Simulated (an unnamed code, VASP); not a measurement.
Two plane-wave programs on TePb

File INCAR:

```
PREC = Accurate
ENCUT = 450
EDIFF = 1E-7
ISMEAR = 0
SIGMA = 0.02
LREAL = False
LASPH = True
NELM = 120
ALGO = Normal
ISIF = 2
LWAVE = False
LCHARG = False
GGA = PE
IBRION = 2
NSW = 60
EDIFFG = -0.002
GGA_COMPAT = False
NELMIN = 4
```

The input KPOINTS:

```
regular mesh
0
Gamma
  6 6 6
```

File POSCAR:

```
TePb
1.0
   -0.0230472572      3.2751525754      3.2884504683
    3.2751525754     -0.0230472572      3.2884504683
    3.2521053182      3.2521053182      0.0000000000
Pb Te
1 1
Direct
    0.0000000000      0.0000000000      0.0000000000
    0.5000000000      0.5000000000      0.5000000000
```

Input for the unnamed code:

```yaml
crystal:
  lattice:
    - [-0.0230472771, 3.2751525429, 3.288450453]
    - [3.2751525429, -0.0230472771, 3.288450453]
    - [3.2521052658, 3.2521052658, 0.0]
  atoms:
    - { symbol: Pb, position: [0.0, 0.0, 0.0] }
    - { symbol: Te, position: [0.5, 0.5, 0.5] }
basis:
  ecutwfc: 420
kpoints:
  mp_grid: { grid: [6, 6, 6] }
hamiltonian:
  xc: pbe
  pseudopotentials: { kind: paw, paw: { folder: soft_1 } }
scf:
  occupations: { method: gaussian, width: 0.02 }
output:
  forces: true
  stress: true
  eigenvalues: true
relax:
  adjacent_minimum: "off"
  f_tol: 0.002
  max_steps: 40
```

Change from the starting cell: strained cell.

Alike in both runs: task relaxation of the atoms; functional PBE; k mesh 6 × 6 × 6; occupations gaussian, width 0.02 eV; no spin polarisation.

```csv
,VASP,unnamed code
version,VASP 6.6.1,unnamed code
potentials or method,"VASP PAW PBE potentials, release 64 (Pb_d, Te)","scalar-relativistic, plane waves, PAW"
plane-wave cutoff (eV),450,420
valence electrons in the cell,20,30
```

|  | VASP | unnamed code | unnamed code less VASP |
| --- | --- | --- | --- |
| gap on the k mesh at the Fermi level, each at its own relaxed structure (eV) | 0.76 | 0.76 | +0.002 |

VASP's potentials hold 20 valence electrons a cell and the unnamed code's 30, so a difference there can come from the potentials and not from the codes. The unnamed code's warnings: stress scf threshold loose.

Spin-orbit coupling is off throughout. Noted on VASP's run: the relaxation stopped at its first step, so nothing moved.

Time and hardware:

|  | unnamed code | VASP |
| --- | --- | --- |
| wall time | 0.92 s | not given |
| run on | 4 threads | 1 core |
| processor | Intel Xeon 6975P-C (Granite Rapids) | virtual AMD Turin |
| launch command | `dft run input.yaml --threads 4 --pin off --max-ram 10240MiB --backend cpu --events-out ev --progress --plain --runs-dir out` | `mpirun -np 1 vasp_std > vasp.out` |

Each time is that of a single run on a shared host, so it is rough. The unnamed code's time covers its whole relaxation. The unnamed code was a development build. These times show the scale of the cost.
